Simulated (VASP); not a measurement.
A run of VASP 6.6.1:

INCAR

```
SYSTEM = PdPt2
  ALGO = Normal
  EDIFF = 1E-6
  EDIFFG = -0.04
  ENCUT = 600
  GGA = PE
  IBRION = 2
  ISIF = 3
  ISMEAR = 0
  LASPH = .TRUE.
  LCHARG = .FALSE.
  LREAL = .FALSE.
  LWAVE = .FALSE.
  NELM = 100
  NSW = 90
  PREC = Accurate
  SIGMA = 0.1
```

KPOINTS

```
k-points
0
G
  8 8 8
  0 0 0
```

POSCAR

```
PdPt2
1.0
   -1.6374690948      1.6374690948      4.0169163733
    1.6374690948     -1.6374690948      4.0169163733
    1.6374690948      1.6374690948     -4.0169163733
Pd Pt
1 2
Direct
    0.0000000000      0.0000000000      0.0000000000
    0.6650000000      0.6650000000      0.0000000000
    0.3350000000      0.3350000000      0.0000000000
```

Potentials or basis: VASP PAW PBE potentials, release 64 (Pd, Pt).

The run is started by

```sh
$ cat potpaw_PBE.64/Pd/POTCAR potpaw_PBE.64/Pt/POTCAR > POTCAR
$ mpirun -np 1 vasp_std > vasp.out
```

Hardware: 1 thread of Intel Xeon 8481C (shared host).

How long does it take, and how much memory?

It took 6.2 min on 1 thread of Intel Xeon 8481C, on a shared host, peak memory 0.29 GiB. Counts: scf iterations 61, k points 59, ion steps 7.
